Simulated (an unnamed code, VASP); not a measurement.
**Two plane-wave programs on AlN**

```
Al N
1.0
     3.12989    0.00000   -0.23474
    -1.56494    2.71056    0.11737
    -0.37627    0.00000    5.01696
Al N
2 2
Direct
  0.33333 0.66667 0.00173
  0.66667 0.33333 0.50173
  0.33333 0.66667 0.38327
  0.66667 0.33333 0.88327
```

Change from the starting cell: engineering shear strain xz -0.1500, normal strain along z +0.0000.

Alike in both runs: task relaxation of the atoms; functional PBE; k mesh 9 × 9 × 6; occupations gaussian, width 0.05 eV; no spin polarisation.

|  | VASP | unnamed code |
| --- | --- | --- |
| version | VASP 6.6.1 | unnamed code |
| potentials or method | VASP PAW PBE potentials, release 64 (Al, N) | scalar-relativistic, plane waves, PAW |
| plane-wave cutoff (eV) | 520 | 520 |
| valence electrons in the cell | 16 | 16 |

|  | VASP | unnamed code | unnamed code less VASP |
| --- | --- | --- | --- |
| gap on the k mesh at the Fermi level, each at its own relaxed structure (eV) | 3.44 | 3.44 | -0.008 |

The unnamed code's warnings: stress scf threshold loose.

How long it took:

- unnamed code: 68 s of wall time on 1 thread of an Arm Neoverse N1, started by `dft run input.yaml --threads 1 --pin off --max-ram 2048MiB --backend cpu --events-out ev --progress --plain --runs-dir out`.

Each time is that of a single run on a shared host, so it is rough. The unnamed code's time covers its whole relaxation, of 4 steps. The unnamed code was a development build. These times show the scale of the cost.
